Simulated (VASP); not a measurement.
# Ga2O3 (R-3c) in VASP: settings compared

The runs below take Ga2O3 through single point, with PBE, LDA.

Program: VASP 6.6.1. These are calculated values, not measurements. Logs are shortened: lines on timing, memory, paths and dates and some standing lists are left out, and cuts for length are marked.

## 1. The cell of the first run

It takes space group R-3c (No. 167, trigonal). The conventional cell has a = 4.985 Å, b = 4.985 Å, c = 13.442 Å, α = 90.00°, β = 90.00°, γ = 120.00°. Ga (site symmetry 3) has 6 O at 1.93 to 2.07 Å within 2.6 Å. Within 3.1 Å of O (site symmetry 2) lie 4 Ga at 1.93 to 2.07 Å and 12 O at 2.62 to 3.01 Å.

## 2. Single point, PBE

The input, INCAR:

```
ALGO = Normal
EDIFF = 1E-6
ENCUT = 520
GGA = PE
ISIF = 2
ISMEAR = -1
LASPH = T
LCHARG = F
LREAL = F
LWAVE = F
NBANDS = 55
NELM = 100
PREC = Accurate
SIGMA = 0.02
```

The input, KPOINTS:

```
k-points
0
Gamma
  6 6 6
```

The input, POSCAR:

```
Ga2O3
1.0
    2.4922618274      1.4389080369      4.4806422531
   -2.4922618274      1.4389080369      4.4806422531
    0.0000000000     -2.8778160739      4.4806422531
Ga O
4 6
Direct
    0.3554069775      0.3554069775      0.3554069775
    0.1445930225      0.1445930225      0.1445930225
    0.6445930225      0.6445930225      0.6445930225
    0.8554069775      0.8554069775      0.8554069775
    0.5536227358      0.9463772642      0.2500000000
    0.2500000000      0.5536227358      0.9463772642
    0.9463772642      0.2500000000      0.5536227358
    0.4463772642      0.0536227358      0.7500000000
    0.7500000000      0.4463772642      0.0536227358
    0.0536227358      0.7500000000      0.4463772642
```

Potentials or basis: VASP PAW PBE potentials, release 64 (Ga_d, O).

Launch:

```sh
$ cat potpaw_PBE.64/Ga_d/POTCAR potpaw_PBE.64/O/POTCAR > POTCAR
$ mpirun -np 1 vasp_std > vasp.out
```

OUTCAR:

```text
EDIFF = 1E-6
   ENCUT = 520
   GGA = PE
   ISIF = 2
   ISMEAR = -1
   LASPH = T
   LREAL = F
   NELM = 100
   PREC = Accurate

 ion  position               nearest neighbor table
   1  0.355  0.355  0.355-   9 1.93   8 1.93  10 1.93   7 2.07   5 2.07   6 2.07   2 2.83
   2  0.145  0.145  0.145-  10 1.93   8 1.93   9 1.93   6 2.07   5 2.07   7 2.07   1 2.83
   3  0.645  0.645  0.645-   6 1.93   5 1.93   7 1.93  10 2.07   8 2.07   9 2.07   4 2.83
   4  0.855  0.855  0.855-   7 1.93   5 1.93   6 1.93   9 2.07   8 2.07  10 2.07   3 2.83
   5  0.554  0.946  0.250-   3 1.93   4 1.93   1 2.07   2 2.07
   6  0.250  0.554  0.946-   3 1.93   4 1.93   2 2.07   1 2.07
   7  0.946  0.250  0.554-   4 1.93   3 1.93   1 2.07   2 2.07
   8  0.446  0.054  0.750-   1 1.93   2 1.93   3 2.07   4 2.07
   9  0.750  0.446  0.054-   1 1.93   2 1.93   4 2.07   3 2.07
  10  0.054  0.750  0.446-   2 1.93   1 1.93   3 2.07   4 2.07

  LATTYP: Found a trigonal (rhomboedric) cell.
 ALAT       =     5.3252211555
 COS(alpha) =     0.5619314959

  Lattice vectors:

 A1 = (   2.4922618274,   1.4389080369,   4.4806422531)
 A2 = (  -2.4922618274,   1.4389080369,   4.4806422531)
 A3 = (   0.0000000000,  -2.8778160739,   4.4806422531)

Analysis of symmetry for initial positions (statically):
=====================================================================
 Subroutine PRICEL returns:
 Original cell was already a primitive cell.

 Routine SETGRP: Setting up the symmetry group for a
 trigonal (rhombohedral) supercell.

 Subroutine GETGRP returns: Found 12 space group operations
 (whereof  6 operations were pure point group operations)
 out of a pool of 12 trial point group operations.

The static configuration has the point symmetry S_6 .
 The point group associated with its full space group is D_3d.

Analysis of symmetry for dynamics (positions and initial velocities):
=====================================================================
 Subroutine PRICEL returns:
 Original cell was already a primitive cell.

 Routine SETGRP: Setting up the symmetry group for a
 trigonal (rhombohedral) supercell.

 Subroutine GETGRP returns: Found 12 space group operations
 (whereof  6 operations were pure point group operations)
 out of a pool of 12 trial point group operations.

The dynamic configuration has the point symmetry S_6 .
 The point group associated with its full space group is D_3d.

[... 113 lines left out ...]
   NELM   =    100;   NELMIN=  2; NELMDL= -5     # of ELM steps
   EDIFF  = 0.1E-05   stopping-criterion for ELM
   LREAL  =      F    real-space projection
[... 7 lines left out ...]
   TEBEG  =    0.0;   TEEND  =   0.0 temperature during run
   PSTRESS=    0.0 pullay stress
   NELECT =      88.0000    total number of electrons
   NUPDOWN=      -1.0000    fix difference up-down
   EMIN   =  10.00;   EMAX   =-10.00  energy-range for DOS
   EFERMI =   0.00;   METHOD = LEGACY
   ISMEAR =    -1;   SIGMA  =   0.02  broadening in eV -4-tet -1-fermi 0-gaus
   EFERMI_NEDOS =   21; number of points for ismear=-14 and -15
   IALGO  =     38    algorithm
   IMIX   =      4    mixing-type and parameters
     AMIX     =   0.40;   BMIX     =  1.00
     AMIX_MAG =   1.60;   BMIX_MAG =  1.00
  volume/ion in A,a.u.               =       9.64        65.06
  Fermi-wavevector in a.u.,A,eV,Ry     =   1.588046  3.000971 34.312382  2.521889
  Thomas-Fermi vector in A             =   2.687110
   LORBIT       =      0    0 simple, 1 ext, 2 COOP (PROOUT), +10 PAW based schemes
   GGA     = PE    functional components
   LHFCALC =     F    Hartree Fock is set to
   AEXX    =    0.0000 exact exchange contribution
   IVDW    =     0    specifies the selected vdW correction
   LEPSILON=     F    determine dielectric tensor
   LRPA    =     F    only Hartree local field effects (RPA)
 non-spin polarized calculation
  energy-cutoff  :      520.00
  volume of cell :       96.41
 maximum number of plane-waves:      2610
   NGX = 19   NGY = 19   NGZ = 19

 number of electron      87.9999977 magnetization

 Free energy of the ion-electron system (eV)
  ---------------------------------------------------
  ext. energy  EPLUGINS =         0.00000000
  ---------------------------------------------------
  free energy    TOTEN  =       -59.24216244 eV

  energy without entropy =      -59.24216244  energy(sigma->0) =      -59.24216244

 E-fermi :   4.9799     XC(G=0): -12.2005

 val. band max:        4.5528709052   @ k =  -0.1667   0.1667   0.0000
 cond. band min:       7.3995092676   @ k =   0.0000   0.0000   0.0000
 fundamental gap:      2.8466383624
 Fermi energy:         4.9798648121

 k-point     1 :       0.0000    0.0000    0.0000
  band No.  band energies     occupation
      1     -14.4646      2.00000
      2     -12.4484      2.00000
      3     -12.4484      2.00000
      4     -12.4258      2.00000
      5     -12.3983      2.00000
      6     -12.3983      2.00000
[... 1381 lines left out ...]
     54      16.6524      0.00000
     55      16.9561      0.00000

 [... further k-points ...]

------------------------ aborting loop because EDIFF is reached ----------------------------------------

  FORCE on cell =-STRESS in cart. coord.  units (eV):
  Direction    XX          YY          ZZ          XY          YZ          ZX
  --------------------------------------------------------------------------------------
  -------------------------------------------------------------------------------------
  Total        6.5578790      6.5578790      5.7971676      0.0000000     -0.0000000      0.0000000
  in kB      108.9822472    108.9822472     96.3403492      0.0000000     -0.0000000      0.0000000
  external PRESSURE =     104.7682812 kB  Pullay stress =       0.0000000 kB

 VOLUME and BASIS-vectors are now :
 -----------------------------------------------------------------------------
  energy-cutoff  :      520.00
  volume of cell :       96.41
      direct lattice vectors                 reciprocal lattice vectors
     2.492261827  1.438908037  4.480642253     0.200620976  0.115828574  0.074394097
    -2.492261827  1.438908037  4.480642253    -0.200620976  0.115828574  0.074394097
     0.000000000 -2.877816074  4.480642253     0.000000000 -0.231657149  0.074394097

 POSITION                                       TOTAL-FORCE (eV/Angst)
 -----------------------------------------------------------------------------------
      0.00000     -0.00000      4.77735         0.000000     -0.000000      0.072988
      0.00000     -0.00000      1.94361         0.000000      0.000000     -0.072988
      0.00000     -0.00000      8.66457         0.000000      0.000000     -0.072988
      0.00000     -0.00000     11.49832         0.000000     -0.000000      0.072988
     -0.97885      1.43891      7.84112        -0.018429      0.000000      0.000000
     -0.75671     -1.56716      7.84112         0.009215     -0.015960      0.000000
      1.73555      0.12825      7.84112         0.009215      0.015960      0.000000
      0.97885     -1.43891      5.60080         0.018429      0.000000      0.000000
      0.75671      1.56716      5.60080        -0.009215      0.015960      0.000000
     -1.73555     -0.12825      5.60080        -0.009215     -0.015960      0.000000
 -----------------------------------------------------------------------------------
    total drift:                                0.000000     -0.000000     -0.000000

  FREE ENERGIE OF THE ION-ELECTRON SYSTEM (eV)
  ---------------------------------------------------
  free  energy   TOTEN  =       -59.2421624414 eV

  energy  without entropy=      -59.2421624414  energy(sigma->0) =      -59.24216244
```

Run time: 1.8 min. Hardware: 1 thread of AMD EPYC 9R45 (Zen 5), shared host; peak memory 0.27 GiB.

Results:

```yaml
Free_energy: -59.2422 eV
Pressure: 10.5 GPa
Largest_force: 0.073 eV/Å
Band_gap_on_the_k_mesh: 2.85 eV (least direct gap 3.10 eV)
```

Forces in eV/Å, atoms in the order of the input:
```
Ga   0.000  0.000  0.073
Ga   0.000  0.000 -0.073
Ga   0.000  0.000 -0.073
Ga   0.000  0.000  0.073
O   -0.018  0.000  0.000
O    0.009 -0.016  0.000
O    0.009  0.016  0.000
O    0.018  0.000  0.000
O   -0.009  0.016  0.000
O   -0.009 -0.016  0.000
```

Caveat: the cell stands under pressure. A k mesh can miss the band edges.

## 3. Single point, LDA

The input, INCAR:

```
SYSTEM = Ga2O3
ALGO = Normal
EDIFF = 1E-6
ENCUT = 520
GGA = CA
ISIF = 2
ISMEAR = 0
LASPH = .TRUE.
LCHARG = .FALSE.
LREAL = .FALSE.
LWAVE = .FALSE.
NBANDS = 55
NELM = 80
PREC = Accurate
SIGMA = 0.01
```

The input, KPOINTS:

```
k-points
0
G
  6 6 6
  0 0 0
```

POSCAR is that of step 2.

Potentials or basis: VASP PAW LDA potentials, release 64 (Ga_d, O).

Launch:

```sh
$ cat potpaw_LDA.64/Ga_d/POTCAR potpaw_LDA.64/O/POTCAR > POTCAR
$ mpirun -np 1 vasp_std > vasp.out
```

OUTCAR:

```text
SYSTEM = Ga2O3
   EDIFF = 1E-6
   ENCUT = 520
   GGA = CA
   ISIF = 2
   ISMEAR = 0
   LASPH = .TRUE.
   LREAL = .FALSE.
   NELM = 80
   PREC = Accurate

 ion  position               nearest neighbor table
   1  0.355  0.355  0.355-   9 1.93   8 1.93  10 1.93   7 2.07   5 2.07   6 2.07   2 2.83
   2  0.145  0.145  0.145-  10 1.93   8 1.93   9 1.93   6 2.07   5 2.07   7 2.07   1 2.83
   3  0.645  0.645  0.645-   6 1.93   5 1.93   7 1.93  10 2.07   8 2.07   9 2.07   4 2.83
   4  0.855  0.855  0.855-   7 1.93   5 1.93   6 1.93   9 2.07   8 2.07  10 2.07   3 2.83
   5  0.554  0.946  0.250-   3 1.93   4 1.93   1 2.07   2 2.07
   6  0.250  0.554  0.946-   3 1.93   4 1.93   2 2.07   1 2.07
   7  0.946  0.250  0.554-   4 1.93   3 1.93   1 2.07   2 2.07
   8  0.446  0.054  0.750-   1 1.93   2 1.93   3 2.07   4 2.07
   9  0.750  0.446  0.054-   1 1.93   2 1.93   4 2.07   3 2.07
  10  0.054  0.750  0.446-   2 1.93   1 1.93   3 2.07   4 2.07

  LATTYP: Found a trigonal (rhomboedric) cell.
 ALAT       =     5.3252211555
 COS(alpha) =     0.5619314959

  Lattice vectors:

[... 205 lines left out ...]
      1     -14.5399      2.00000
      2     -12.4648      2.00000
      3     -12.4648      2.00000
      4     -12.4073      2.00000
      5     -12.3864      2.00000
      6     -12.3864      2.00000
[... 1381 lines left out ...]
     54      16.1295      0.00000
     55      16.4300      0.00000

 [... further k-points ...]

------------------------ aborting loop because EDIFF is reached ----------------------------------------

  FORCE on cell =-STRESS in cart. coord.  units (eV):
  Direction    XX          YY          ZZ          XY          YZ          ZX
  --------------------------------------------------------------------------------------
  -------------------------------------------------------------------------------------
  Total       -2.0193714     -2.0193714     -2.2617965     -0.0000000      0.0000000      0.0000000
  in kB      -33.5589650    -33.5589650    -37.5877117     -0.0000000      0.0000000      0.0000000
  external PRESSURE =     -34.9018805 kB  Pullay stress =       0.0000000 kB

 VOLUME and BASIS-vectors are now :
 -----------------------------------------------------------------------------
  energy-cutoff  :      520.00
  volume of cell :       96.41
      direct lattice vectors                 reciprocal lattice vectors
     2.492261827  1.438908037  4.480642253     0.200620976  0.115828574  0.074394097
    -2.492261827  1.438908037  4.480642253    -0.200620976  0.115828574  0.074394097
     0.000000000 -2.877816074  4.480642253     0.000000000 -0.231657149  0.074394097

 POSITION                                       TOTAL-FORCE (eV/Angst)
 -----------------------------------------------------------------------------------
      0.00000     -0.00000      4.77735         0.000000      0.000000     -0.002541
      0.00000     -0.00000      1.94361         0.000000     -0.000000      0.002541
      0.00000     -0.00000      8.66457         0.000000     -0.000000      0.002541
      0.00000     -0.00000     11.49832         0.000000      0.000000     -0.002541
     -0.97885      1.43891      7.84112        -0.089329     -0.000000     -0.000000
     -0.75671     -1.56716      7.84112         0.044665     -0.077361     -0.000000
      1.73555      0.12825      7.84112         0.044665      0.077361     -0.000000
      0.97885     -1.43891      5.60080         0.089329     -0.000000      0.000000
      0.75671      1.56716      5.60080        -0.044665      0.077361     -0.000000
     -1.73555     -0.12825      5.60080        -0.044665     -0.077361     -0.000000
 -----------------------------------------------------------------------------------
    total drift:                                0.000000     -0.000000     -0.000000

  FREE ENERGIE OF THE ION-ELECTRON SYSTEM (eV)
  ---------------------------------------------------
  free  energy   TOTEN  =       -68.2549258825 eV

  energy  without entropy=      -68.2549258825  energy(sigma->0) =      -68.25492588
```

stdout:

```text
POSCAR found type information on POSCAR GaO
 POSCAR found :  2 types and      10 ions
 scaLAPACK will be used
 LDA part: xc-table for (Slater(with rela. corr.)+CA(PZ))
 , standard interpolation
 POSCAR, INCAR and KPOINTS ok, starting setup
 FFT: planning ... GRIDC
 FFT: planning ... GRID_SOFT
 FFT: planning ... GRID
 WAVECAR not read
 entering main loop
```

It took 1.8 min on 1 thread of AMD EPYC 9R45 (Zen 5), shared host; peak memory 0.24 GiB.

Results:

| Item | Value |
| --- | --- |
| Free energy | -68.2549 eV |
| Pressure | -3.5 GPa |
| Largest force | 0.089 eV/Å |
| Band gap on the k mesh | 2.80 eV (least direct gap 3.06 eV) |

Forces in eV/Å, atoms in the order of the input:
```
Ga   0.000  0.000 -0.003
Ga   0.000  0.000  0.003
Ga   0.000  0.000  0.003
Ga   0.000  0.000 -0.003
O   -0.089  0.000  0.000
O    0.045 -0.077  0.000
O    0.045  0.077  0.000
O    0.089  0.000  0.000
O   -0.045  0.077  0.000
O   -0.045 -0.077  0.000
```

Caveat: the cell stands under tension.

[end of part 1 of 2]
